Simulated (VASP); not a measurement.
Runs of VASP 6.6.1 on Cu. The structure is that of space group Fm-3m (No. 225), or close to it. The cells are those of the table. 

| task | level | cell | cutoff (eV) | gap on the mesh (eV) | pressure (GPa) | relaxed volume (Å³/atom) |
| --- | --- | --- | --- | --- | --- | --- |
| relaxation of cell and atoms | PBE+D3(BJ) | relaxed from a = 2.566 Å, angles 60.0°, 1 atom | 600 | none | 0.0 | (a) |
| single point | PBE | a = 2.566 Å, angles 60.0°, 1 atom | 520 | none | 0.6 | - |
| relaxation of cell and atoms | PBE | relaxed from a = 2.566 Å, angles 60.0°, 1 atom | 600 | none | 0.0 | 12.01 |
| single point | PBE+D3(BJ) | a = 2.520 Å, angles 60.0°, 1 atom | 520 | none | 0.5 | - |

Alike in all rows: potentials or basis VASP PAW PBE potentials, release 64 (Cu); no spin polarisation; k mesh 20 × 20 × 20; smearing fermi-dirac 0.05 eV.

Problem. Fill in the values left out.

Solution. (a) 11.36.

A gap of «none» marks levels without a gap at the run's occupations.

Wall time of the runs: PBE single point, 25 s; PBE+D3(BJ) single point, 25 s; PBE cell relaxation, 44 s; PBE+D3(BJ) cell relaxation, 64 s. They ran on one MPI rank of Intel Xeon Platinum 8259CL (Skylake/Cascade Lake). Each time covers all that its run computed. The hosts were shared, so the times are rough.
